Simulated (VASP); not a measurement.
A run of VASP 6.6.1:

The input INCAR:

```
PREC     = Accurate       # precision mode
ENCUT    = 520            # plane-wave cutoff, eV
EDIFF    = 1E-7           # SCF threshold, eV
ISMEAR   = 0              # smearing method
SIGMA    = 0.15           # smearing width, eV
LREAL    = F              # projectors in reciprocal space
LASPH    = T              # aspherical terms in the spheres
NELM     = 60             # most SCF steps
ALGO     = Normal         # electronic algorithm
ISIF     = 2              # what is computed and relaxed
LWAVE    = F              # write WAVECAR
LCHARG   = F              # write CHGCAR
GGA      = PS             # functional
NBANDS   = 52             # bands
```

KPOINTS

```
regular mesh
0
Gamma
  9 9 8
```

File POSCAR:

```
Zr3O
1.0
    5.6460296809      0.0000000000      0.0000000000
   -2.8230148404      4.8896051342      0.0000000000
    0.0000000000      0.0000000000      5.0435983139
Zr O
6 2
Direct
    0.3529025719      0.0000000000      0.0000000000
    0.3529025719      0.3529025719      0.5000000000
    0.0000000000      0.3529025719      0.0000000000
    0.6470974281      0.0000000000      0.5000000000
    0.6470974281      0.6470974281      0.0000000000
    0.0000000000      0.6470974281      0.5000000000
    0.3333333333      0.6666666667      0.2500000000
    0.6666666667      0.3333333333      0.7500000000
```

Potentials or basis: VASP PAW PBE potentials, release 64 (Zr_sv, O).

The run is started by

```console
$ cat potpaw_PBE.64/Zr_sv/POTCAR potpaw_PBE.64/O/POTCAR > POTCAR
$ mpirun -np 1 vasp_std > vasp.out
```

Hardware: 1 thread of Intel Xeon 8259CL, with other jobs on the host.

Q: How long does it take, and how much memory?

A: It took 13 min on 1 thread of Intel Xeon 8259CL, on a shared host, peak memory 0.47 GiB. Counts: scf iterations 16, k points 60.
